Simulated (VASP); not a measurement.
# GdO (P1) in VASP: a series of runs

GdO is run at these levels: PBE; tasks: single point.

All numbers are computed with VASP 6.6.1; they aren't measurements. Logs are shortened: lines on timing, memory, paths and dates and some standing lists are left out, and cuts for length are marked.

### Step 1. The cell of the first run

The typed cell holds 2 atoms: a = 3.818 Å, b = 3.818 Å, c = 3.818 Å, α = 60.00°, β = 60.00°, γ = 60.00°.

### Step 2. Single point, PBE, collinear spin, ferromagnetic start

Input file INCAR:

```
SYSTEM = GdO
ALGO = Normal
EDIFF = 1E-7
ENCUT = 520
GGA = PE
ISIF = 2
ISMEAR = -1
ISPIN = 2
LASPH = .TRUE.
LCHARG = .FALSE.
LMAXMIX = 6
LORBIT = 11
LREAL = .FALSE.
LWAVE = .FALSE.
MAGMOM = 9.1 0
NBANDS = 23
NELM = 150
PREC = Accurate
SIGMA = 0.1
```

Input file KPOINTS:

```
k-points
0
G
  6 6 6
  0 0 0
```

Input file POSCAR:

```
GdO
1.0
    0.0000000000      2.7000000000      2.7000000000
    2.7000000000      0.0000000000      2.7000000000
    2.7000000000      2.7000000000      0.0000000000
Gd O
1 1
Direct
    0.9819692593      0.0034907407      0.0050292593
    0.2134500000      0.2530300000      0.2548900000
```

Potentials or basis: VASP PAW PBE potentials, release 64 (Gd, O).

Run with:

```bash
cat potpaw_PBE.64/Gd/POTCAR potpaw_PBE.64/O/POTCAR > POTCAR
mpirun -np 1 vasp_std > vasp.out
```

OUTCAR:

```text
SYSTEM = GdO
   EDIFF = 1E-7
   ENCUT = 520
   GGA = PE
   ISIF = 2
   ISMEAR = -1
   ISPIN = 2
   LASPH = .TRUE.
   LORBIT = 11
   LREAL = .FALSE.
   NELM = 150
   PREC = Accurate

 ion  position               nearest neighbor table
   1  0.982  0.003  0.005-   2 2.28   2 2.34   2 2.34   2 2.40
   2  0.213  0.253  0.255-   1 2.28   1 2.34   1 2.34   1 2.40

  LATTYP: Found a face centered cubic cell.
 ALAT       =     5.4000000000

  Lattice vectors:

 A1 = (   0.0000000000,   2.7000000000,   2.7000000000)
 A2 = (   2.7000000000,   0.0000000000,   2.7000000000)
 A3 = (   2.7000000000,   2.7000000000,   0.0000000000)

Analysis of symmetry for initial positions (statically):
=====================================================================
 Subroutine PRICEL returns:
 Original cell was already a primitive cell.

 Routine SETGRP: Setting up the symmetry group for a
 face centered cubic supercell.

 Subroutine GETGRP returns: Found  1 space group operations
 (whereof  1 operations were pure point group operations)
 out of a pool of 48 trial point group operations.

The static configuration has the point symmetry C_1 .

Analysis of symmetry for dynamics (positions and initial velocities):
=====================================================================
 Subroutine PRICEL returns:
 Original cell was already a primitive cell.

 Routine SETGRP: Setting up the symmetry group for a
 face centered cubic supercell.

 Subroutine GETGRP returns: Found  1 space group operations
 (whereof  1 operations were pure point group operations)
 out of a pool of 48 trial point group operations.

The dynamic configuration has the point symmetry C_1 .

Analysis of structural, dynamic, and magnetic symmetry:
=====================================================================
 Subroutine PRICEL returns:
 Original cell was already a primitive cell.

 Routine SETGRP: Setting up the symmetry group for a
 face centered cubic supercell.

 Subroutine GETGRP returns: Found  1 space group operations
 (whereof  1 operations were pure point group operations)
 out of a pool of 48 trial point group operations.

The overall configuration has the point symmetry C_1 .

 Subroutine INISYM returns: Found  1 space group operations
 (whereof  1 operations are pure point group operations),
 and found     1 'primitive' translations

----------------------------------------------------------------------------------------
[... 115 lines left out ...]
  Fermi-wavevector in a.u.,A,eV,Ry     =   1.388156  2.623234 26.218100  1.926976
  Thomas-Fermi vector in A             =   2.512309
   LORBIT       =     11    0 simple, 1 ext, 2 COOP (PROOUT), +10 PAW based schemes
   GGA     = PE    functional components
   LHFCALC =     F    Hartree Fock is set to
   AEXX    =    0.0000 exact exchange contribution
   IVDW    =     0    specifies the selected vdW correction
   LEPSILON=     F    determine dielectric tensor
   LRPA    =     F    only Hartree local field effects (RPA)
 spin polarized calculation
  energy-cutoff  :      520.00
  volume of cell :       39.37
 maximum number of plane-waves:      1068
   NGX = 15   NGY = 15   NGZ = 15

 number of electron      24.0000000 magnetization       7.5226777

 Free energy of the ion-electron system (eV)
  ---------------------------------------------------
  ext. energy  EPLUGINS =         0.00000000
  ---------------------------------------------------
  free energy    TOTEN  =       -22.07409048 eV

  energy without entropy =      -21.99952470  energy(sigma->0) =      -22.03680759

 E-fermi :   4.0990     XC(G=0): -10.0780

 val. band max:        4.0848276150   @ k =   0.3333   0.1667   0.3333
 cond. band min:       4.0993864045   @ k =   0.3333   0.3333   0.3333
 fundamental gap:      0.0145587895
 Fermi energy:         4.0989996699

 spin component 1

 k-point     1 :       0.0000    0.0000    0.0000
  band No.  band energies     occupation
      1     -41.3630      1.00000
      2     -18.6527      1.00000
      3     -18.6420      1.00000
      4     -18.6413      1.00000
      5     -15.3614      1.00000
      6      -1.8558      1.00000
[... 613 lines left out ...]
     22      12.3967      0.00000
     23      15.4055      0.00000

 [... further k-points ...]

 spin component 2

 k-point     1 :       0.0000    0.0000    0.0000
  band No.  band energies     occupation
      1     -38.2084      1.00000
      2     -16.3659      1.00000
      3     -16.3374      1.00000
      4     -16.3314      1.00000
      5     -15.3006      1.00000
      6      -1.4918      1.00000
[... 613 lines left out ...]
     22      13.5398      0.00000
     23      16.4967      0.00000

 [... further k-points ...]

------------------------ aborting loop because EDIFF is reached ----------------------------------------

  FORCE on cell =-STRESS in cart. coord.  units (eV):
  Direction    XX          YY          ZZ          XY          YZ          ZX
  --------------------------------------------------------------------------------------
  -------------------------------------------------------------------------------------
  Total       -0.0496588     -0.0368974     -0.0362848      0.1343972      0.0558778      0.1322721
  in kB       -2.0210882     -1.5017053     -1.4767747      5.4699017      2.2741992      5.3834094
  external PRESSURE =      -1.6665227 kB  Pullay stress =       0.0000000 kB

 VOLUME and BASIS-vectors are now :
 -----------------------------------------------------------------------------
  energy-cutoff  :      520.00
  volume of cell :       39.37
      direct lattice vectors                 reciprocal lattice vectors
     0.000000000  2.700000000  2.700000000    -0.185185185  0.185185185  0.185185185
     2.700000000  0.000000000  2.700000000     0.185185185 -0.185185185  0.185185185
     2.700000000  2.700000000  0.000000000     0.185185185  0.185185185 -0.185185185

 POSITION                                       TOTAL-FORCE (eV/Angst)
 -----------------------------------------------------------------------------------
      0.02300      2.66490      2.66074        -0.045534     -0.109600     -0.111325
      1.37138      1.26452      1.25950         0.045534      0.109600      0.111325
 -----------------------------------------------------------------------------------
    total drift:                                0.000874      0.000079      0.000023

  FREE ENERGIE OF THE ION-ELECTRON SYSTEM (eV)
  ---------------------------------------------------
  free  energy   TOTEN  =       -22.0740904778 eV

  energy  without entropy=      -21.9995246966  energy(sigma->0) =      -22.03680759

 total charge

# of ion       s       p       d       f       tot
--------------------------------------------------
    1        2.032   5.633   0.473   7.087  15.225
    2        1.569   3.429   0.000   0.000   4.997
--------------------------------------------------
tot          3.601   9.062   0.473   7.087  20.222

 magnetization (x)

# of ion       s       p       d       f       tot
--------------------------------------------------
    1        0.001  -0.056   0.171   6.728   6.844
    2        0.002  -0.017   0.000   0.000  -0.015
--------------------------------------------------
tot          0.003  -0.073   0.171   6.728   6.829
```

stdout:

```text
POSCAR found type information on POSCAR GdO
 POSCAR found :  2 types and       2 ions
 scaLAPACK will be used
 LDA part: xc-table for (Slater+PW92), standard interpolation
 POSCAR, INCAR and KPOINTS ok, starting setup
 FFT: planning ... GRIDC
 FFT: planning ... GRID_SOFT
 FFT: planning ... GRID
 WAVECAR not read
 entering main loop
```

Wall time 2.4 min (1 thread of Intel Xeon 6975P-C (Granite Rapids), shared host); peak memory 0.3 GiB.

Results:

```
Free energy                                           : -22.0741 eV
Pressure                                              : -0.2 GPa
Largest force                                         : 0.163 eV/Å
Net moment                                            : 7.52 μB per cell
Site moments                                          : Gd +6.84; O -0.01 μB
Valence electrons inside the program's atomic spheres : Gd 15.22; O 5.00
```

Forces on the atoms (eV/Å):
```
Gd  -0.046 -0.110 -0.111
O    0.046  0.110  0.111
```

Stress tensor (GPa, compression positive):
```
-0.20  0.55  0.54
 0.55 -0.15  0.23
 0.54  0.23 -0.15
```

Levels at points of the mesh, in eV from the Fermi level:
Spin up:
| k point | band 14 | band 15 | band 16 | band 17 | band 18 | band 19 |
| --- | --- | --- | --- | --- | --- | --- |
| (0.00, 0.00, 0.00) | -4.55 | -4.53 | -2.18 | 2.59 | 2.60 | 4.30 |
| (0.50, 0.00, 0.00) | -4.50 | -4.46 | 0.40 | 2.41 | 2.68 | 3.03 |
| (0.00, 0.50, 0.00) | -4.47 | -4.40 | 0.23 | 2.24 | 2.68 | 3.02 |
| (0.00, 0.00, 0.50) | -4.47 | -4.40 | 0.23 | 2.24 | 2.68 | 3.02 |
| (0.50, 0.50, 0.50) | -4.41 | -4.37 | 0.02 | 2.26 | 2.51 | 2.98 |
| (0.50, 0.50, 0.00) | -4.11 | -4.06 | -0.87 | 1.07 | 4.18 | 4.62 |
| (0.00, 0.50, 0.50) | -4.08 | -4.08 | -0.85 | 1.04 | 4.18 | 4.67 |
| (0.50, 0.00, 0.50) | -4.11 | -4.06 | -0.87 | 1.07 | 4.18 | 4.62 |
Spin down:
```
           k point  band 6  band 7  band 8  band 9  band 10  band 11
(0.00, 0.00, 0.00)   -5.59   -5.57   -5.52   -1.42     0.50     0.50
(0.50, 0.00, 0.00)   -5.27   -5.20   -5.15    0.20     0.42     0.53
(0.00, 0.50, 0.00)   -5.24   -5.15   -5.09    0.19     0.39     0.54
(0.00, 0.00, 0.50)   -5.23   -5.15   -5.09    0.19     0.39     0.54
(0.50, 0.50, 0.50)   -5.15   -5.11   -5.06    0.18     0.36     0.56
(0.50, 0.50, 0.00)   -6.10   -4.48   -4.47    0.32     0.39     0.52
(0.00, 0.50, 0.50)   -6.10   -4.48   -4.47    0.34     0.38     0.51
(0.50, 0.00, 0.50)   -6.10   -4.48   -4.47    0.32     0.39     0.52
```

Caveat: spin-orbit coupling is left out, which moves the levels of the heavy elements; a cell with one magnetic atom can't hold antiferromagnetic order, which such compounds often take; semilocal functionals describe open f shells poorly, which spoils levels, moments and volumes. With open d or f shells a metallic result of PBE can be an artefact of self-interaction; +U or a hybrid may open a gap.

### Step 3. Single point, PBE, collinear spin, ferromagnetic start

Input file INCAR:

```
PREC = Accurate
ENCUT = 520
EDIFF = 1E-7
ISMEAR = -1
SIGMA = 0.1
LREAL = F
LASPH = T
NELM = 150
ALGO = Normal
ISIF = 2
LWAVE = F
LCHARG = F
ISPIN = 2
MAGMOM = 9.1 0
LORBIT = 11
LMAXMIX = 6
GGA = PE
NBANDS = 23
```

Input file KPOINTS:

```
Automatic mesh
0
Gamma
  6 6 6
```

POSCAR: that of step 2 with these lines changed.

```diff
@@ -8,3 +8,3 @@
 Direct
-    0.9819692593      0.0034907407      0.0050292593
+    0.9856729630     -0.0002129630      0.0087329630
     0.2134500000      0.2530300000      0.2548900000
```

Potentials or basis: VASP PAW PBE potentials, release 64 (Gd, O).

Run with:

```bash
cat potpaw_PBE.64/Gd/POTCAR potpaw_PBE.64/O/POTCAR > POTCAR
mpirun -np 1 vasp_std > vasp.out
```

OUTCAR:

```text
PREC = Accurate
   ENCUT = 520
   EDIFF = 1E-7
   ISMEAR = -1
   LREAL = F
   LASPH = T
   NELM = 150
   ISIF = 2
   ISPIN = 2
   LORBIT = 11
   GGA = PE

 ion  position               nearest neighbor table
   1  0.986  1.000  0.009-   2 2.27   2 2.33   2 2.35   2 2.41
   2  0.213  0.253  0.255-   1 2.27   1 2.33   1 2.35   1 2.41

  LATTYP: Found a face centered cubic cell.
 ALAT       =     5.4000000000

  Lattice vectors:

 A1 = (   0.0000000000,   2.7000000000,   2.7000000000)
 A2 = (   2.7000000000,   0.0000000000,   2.7000000000)
 A3 = (   2.7000000000,   2.7000000000,   0.0000000000)

Analysis of symmetry for initial positions (statically):
=====================================================================
 Subroutine PRICEL returns:
 Original cell was already a primitive cell.

 Routine SETGRP: Setting up the symmetry group for a
 face centered cubic supercell.

 Subroutine GETGRP returns: Found  1 space group operations
 (whereof  1 operations were pure point group operations)
 out of a pool of 48 trial point group operations.

The static configuration has the point symmetry C_1 .

Analysis of symmetry for dynamics (positions and initial velocities):
=====================================================================
 Subroutine PRICEL returns:
 Original cell was already a primitive cell.

 Routine SETGRP: Setting up the symmetry group for a
 face centered cubic supercell.

 Subroutine GETGRP returns: Found  1 space group operations
 (whereof  1 operations were pure point group operations)
 out of a pool of 48 trial point group operations.

The dynamic configuration has the point symmetry C_1 .

Analysis of structural, dynamic, and magnetic symmetry:
=====================================================================
 Subroutine PRICEL returns:
 Original cell was already a primitive cell.

 Routine SETGRP: Setting up the symmetry group for a
[... 148 lines left out ...]
  ---------------------------------------------------
  free energy    TOTEN  =       -22.07142444 eV

  energy without entropy =      -21.99814365  energy(sigma->0) =      -22.03478404

 E-fermi :   4.0950     XC(G=0): -10.0779

 val. band max:        4.0909660509   @ k =   0.1667   0.0000   0.3333
 cond. band min:       4.0999892407   @ k =   0.1667   0.1667  -0.3333
 fundamental gap:      0.0090231899
 Fermi energy:         4.0949703315

 spin component 1

 k-point     1 :       0.0000    0.0000    0.0000
  band No.  band energies     occupation
      1     -41.3649      1.00000
      2     -18.6582      1.00000
      3     -18.6444      1.00000
      4     -18.6424      1.00000
      5     -15.3608      1.00000
      6      -1.8651      1.00000
[... 613 lines left out ...]
     22      12.4078      0.00000
     23      15.4166      0.00000

 [... further k-points ...]

 spin component 2

 k-point     1 :       0.0000    0.0000    0.0000
  band No.  band energies     occupation
      1     -38.2099      1.00000
      2     -16.3778      1.00000
      3     -16.3406      1.00000
      4     -16.3309      1.00000
      5     -15.2931      1.00000
      6      -1.4962      1.00000
[... 613 lines left out ...]
     22      13.5565      0.00000
     23      16.5097      0.00000

 [... further k-points ...]

------------------------ aborting loop because EDIFF is reached ----------------------------------------

  FORCE on cell =-STRESS in cart. coord.  units (eV):
  Direction    XX          YY          ZZ          XY          YZ          ZX
  --------------------------------------------------------------------------------------
  -------------------------------------------------------------------------------------
  Total       -0.0351265     -0.0109321     -0.0227820      0.1393799      0.0753563      0.1864764
  in kB       -1.4296323     -0.4449319     -0.9272152      5.6726965      3.0669664      7.5895011
  external PRESSURE =      -0.9339265 kB  Pullay stress =       0.0000000 kB

 VOLUME and BASIS-vectors are now :
 -----------------------------------------------------------------------------
  energy-cutoff  :      520.00
  volume of cell :       39.37
      direct lattice vectors                 reciprocal lattice vectors
     0.000000000  2.700000000  2.700000000    -0.185185185  0.185185185  0.185185185
     2.700000000  0.000000000  2.700000000     0.185185185 -0.185185185  0.185185185
     2.700000000  2.700000000  0.000000000     0.185185185  0.185185185 -0.185185185

 POSITION                                       TOTAL-FORCE (eV/Angst)
 -----------------------------------------------------------------------------------
      2.72300      2.68490      5.36074        -0.062394     -0.158001     -0.120236
      1.37138      1.26452      1.25950         0.062394      0.158001      0.120236
 -----------------------------------------------------------------------------------
    total drift:                               -0.000514      0.000181     -0.000052

  FREE ENERGIE OF THE ION-ELECTRON SYSTEM (eV)
  ---------------------------------------------------
  free  energy   TOTEN  =       -22.0714244352 eV

  energy  without entropy=      -21.9981436534  energy(sigma->0) =      -22.03478404

 total charge

# of ion       s       p       d       f       tot
--------------------------------------------------
    1        2.032   5.633   0.474   7.086  15.226
    2        1.569   3.429   0.000   0.000   4.998
--------------------------------------------------
tot          3.601   9.062   0.474   7.086  20.223

 magnetization (x)

# of ion       s       p       d       f       tot
--------------------------------------------------
    1        0.001  -0.056   0.172   6.729   6.845
    2        0.002  -0.017   0.000   0.000  -0.015
--------------------------------------------------
tot          0.003  -0.073   0.172   6.729   6.831
```

OSZICAR:

```text
N       E                     dE             d eps       ncg     rms          rms(c)
DAV:   1     0.157048996011E+03    0.15705E+03   -0.89035E+03 14777   0.549E+03
DAV:   2    -0.625310265988E+00   -0.15767E+03   -0.13559E+03 14734   0.486E+02
DAV:   3    -0.199867044250E+02   -0.19361E+02   -0.18976E+02 15368   0.118E+02
[... 10 lines left out ...]
DAV:  14    -0.220714345296E+02   -0.52108E-04   -0.86573E-05 17430   0.137E-01    0.273E-01
DAV:  15    -0.220714170605E+02    0.17469E-04   -0.17390E-04 14542   0.562E-01    0.688E-02
DAV:  16    -0.220714218541E+02   -0.47936E-05   -0.18511E-05 18293   0.143E-01    0.575E-02
DAV:  17    -0.220714241268E+02   -0.22727E-05   -0.66418E-06 16700   0.661E-02    0.144E-02
DAV:  18    -0.220714243934E+02   -0.26669E-06   -0.90768E-07 17013   0.327E-02    0.514E-03
DAV:  19    -0.220714244352E+02   -0.41774E-07   -0.46171E-07 15358   0.815E-03
   1 F= -.22071424E+02 E0= -.22034784E+02  d E =-.732808E-01  mag=     7.5249
```

stdout:

```text
POSCAR found type information on POSCAR GdO
 POSCAR found :  2 types and       2 ions
 scaLAPACK will be used
 LDA part: xc-table for (Slater+PW92), standard interpolation
 POSCAR, INCAR and KPOINTS ok, starting setup
 FFT: planning ... GRIDC
 FFT: planning ... GRID_SOFT
 FFT: planning ... GRID
 WAVECAR not read
 entering main loop
```

Wall time 2.2 min (1 thread of Intel Xeon 6975P-C (Granite Rapids), shared host); peak memory 0.3 GiB.

What came out:

| Quantity | Value |
| --- | --- |
| Free energy | -22.0714 eV |
| Pressure | -0.1 GPa |
| Largest force | 0.208 eV/Å |
| Net moment | 7.52 μB per cell |
| Site moments | Gd +6.84; O -0.01 μB |
| Valence electrons inside the program's atomic spheres | Gd 15.23; O 5.00 |

Forces in eV/Å, atoms in the order of the input:
```
Gd  -0.062 -0.158 -0.120
O    0.062  0.158  0.120
```

Levels at points of the mesh, in eV from the Fermi level:
Spin up:
```tsv
k point	band 13	band 14	band 15	band 16	band 17	band 18	band 19	band 20
(0.00, 0.00, 0.00)	-4.56	-4.55	-4.52	-2.18	2.58	2.60	4.25	4.60
(0.50, 0.00, 0.00)	-4.54	-4.50	-4.46	0.43	2.40	2.72	3.04	4.81
(0.00, 0.50, 0.00)	-4.50	-4.47	-4.38	0.20	2.18	2.71	3.02	4.52
(0.00, 0.00, 0.50)	-4.51	-4.48	-4.40	0.27	2.22	2.72	3.04	4.59
(0.50, 0.50, 0.50)	-4.45	-4.41	-4.35	-0.02	2.21	2.53	2.98	4.39
(0.50, 0.50, 0.00)	-4.51	-4.10	-4.05	-0.86	1.07	4.19	4.62	4.74
(0.00, 0.50, 0.50)	-4.52	-4.07	-4.07	-0.84	1.05	4.18	4.67	4.69
(0.50, 0.00, 0.50)	-4.51	-4.11	-4.05	-0.88	1.09	4.19	4.60	4.77
```
Spin down:
```csv
k point,band 4,band 5,band 6,band 7,band 8,band 9,band 10,band 11,band 12,band 13
"(0.00, 0.00, 0.00)",-20.43,-19.39,-5.59,-5.57,-5.51,-1.41,0.50,0.50,0.51,0.70
"(0.50, 0.00, 0.00)",-20.53,-18.28,-5.29,-5.20,-5.14,0.20,0.42,0.53,0.54,0.61
"(0.00, 0.50, 0.00)",-20.52,-18.06,-5.23,-5.15,-5.06,0.19,0.39,0.54,0.57,0.61
"(0.00, 0.00, 0.50)",-20.52,-18.12,-5.26,-5.15,-5.09,0.20,0.40,0.54,0.56,0.61
"(0.50, 0.50, 0.50)",-20.52,-17.91,-5.14,-5.10,-5.04,0.18,0.36,0.56,0.58,0.61
"(0.50, 0.50, 0.00)",-20.68,-17.74,-6.10,-4.48,-4.47,0.33,0.39,0.52,0.54,0.55
"(0.00, 0.50, 0.50)",-20.69,-17.72,-6.10,-4.49,-4.47,0.34,0.38,0.51,0.54,0.55
"(0.50, 0.00, 0.50)",-20.68,-17.76,-6.09,-4.48,-4.47,0.32,0.40,0.52,0.54,0.55
```

Caveat: spin-orbit coupling is left out, which moves the levels of the heavy elements; a cell with one magnetic atom can't hold antiferromagnetic order, which such compounds often take; semilocal functionals describe open f shells poorly, which spoils levels, moments and volumes. The state reached can hang on the start; a lower one may exist.

(Continued in part 2 of 2.)
